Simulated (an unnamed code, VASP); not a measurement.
## One calculation of TePb, two programs

```
Pb Te
1.0
     0.00000    3.22700    3.22700
     3.22700    0.00000    3.22700
     3.22700    3.22700    0.00000
Pb Te
1 1
Direct
  0.50000 0.50000 0.50000
  0.00000 0.00000 0.00000
```

Alike in both runs: task single point; functional PBE; k mesh 6 × 6 × 6; occupations gaussian, width 0.05 eV; no spin polarisation.

|  | VASP | unnamed code |
| --- | --- | --- |
| version | VASP 6.6.1 | unnamed code |
| potentials or method | VASP PAW PBE potentials, release 64 (Pb_d, Te) | scalar-relativistic, plane waves, PAW |
| plane-wave cutoff (eV) | 520 | 420 |
| valence electrons in the cell | 20 | 30 |

```tsv
	VASP	unnamed code	unnamed code less VASP
gap on the k mesh at the Fermi level (eV)	0.73	0.72	-0.005
least direct gap on the mesh (eV)	0.73	0.72	-0.005
pressure (GPa)	2.3	2.3	+0.07
```

VASP's potentials hold 20 valence electrons a cell and the unnamed code's 30, so a difference there can come from the potentials and not from the codes.

Neither program's run includes spin-orbit coupling.

Time and hardware:

- unnamed code: 1.1 s of wall time on 4 threads of an Arm Neoverse V1, started by `dft run input.yaml --threads 4 --pin off --max-ram 8192MiB --backend cpu --events-out ev --progress --plain --runs-dir out`.

Each time is that of a single run on a host shared with other jobs, which can slow it. A time includes anything else that the run computed. The unnamed code was a development build. These times show the scale of the cost.
